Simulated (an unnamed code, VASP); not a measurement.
**Two plane-wave programs on GaN**

```
CELL_PARAMETERS angstrom
-3.18000 0.00000 0.00000
-1.59000 -2.75396 0.00000
-4.37266 -2.52456 10.33200
ATOMIC_POSITIONS crystal
Ga 0.50257 0.50257 0.90625
Ga 0.96092 0.96092 0.40625
Ga 0.52343 0.52343 0.15625
Ga 0.06508 0.06508 0.65625
N 0.24739 0.24739 0.09375
N 0.78904 0.78904 0.59375
N 0.35155 0.35155 0.34375
N 0.89320 0.89320 0.84375
```

Alike in both runs: task single point; functional LDA; k mesh 10 × 10 × 3; occupations gaussian, width 0.05 eV; no spin polarisation.

|  | VASP | unnamed code |
| --- | --- | --- |
| version | VASP 6.6.1 | unnamed code |
| potentials or method | VASP PAW LDA potentials, release 64 (Ga_d, N), cutoff 520 eV | scalar-relativistic, plane waves, PAW |
| valence electrons in the cell | 72 | 72 |

|  | VASP | unnamed code | unnamed code less VASP |
| --- | --- | --- | --- |
| gap on the k mesh at the Fermi level (eV) | 1.85 | 1.84 | -0.016 |
| least direct gap on the mesh (eV) | 1.85 | 1.84 | -0.016 |
| pressure (GPa) | -3.8 | -4.9 | -1.06 |
| traceless stress, the component that is largest in VASP (GPa) | -3.08 | -3.10 | -0.021 |
| rms of the force components (eV/Å) | 0.208 | 0.210 | +0.0016 |

LDA's correlation is that of Perdew and Zunger in VASP and of Perdew and Wang (1992) in the unnamed code. Atom by atom the forces differ by 0.004 eV/Å (rms over components).

Cost of the runs:

- unnamed code: 15 s of wall time on 2 threads of an Arm Neoverse V1, started by `dft run input.yaml --threads 2 --pin off --max-ram 5120MiB --backend cpu --events-out ev --progress --plain --runs-dir out`.

Each run was timed once on a host shared with other jobs, which can slow it. A run may also have computed things that aren't shown. The unnamed code was a development build.
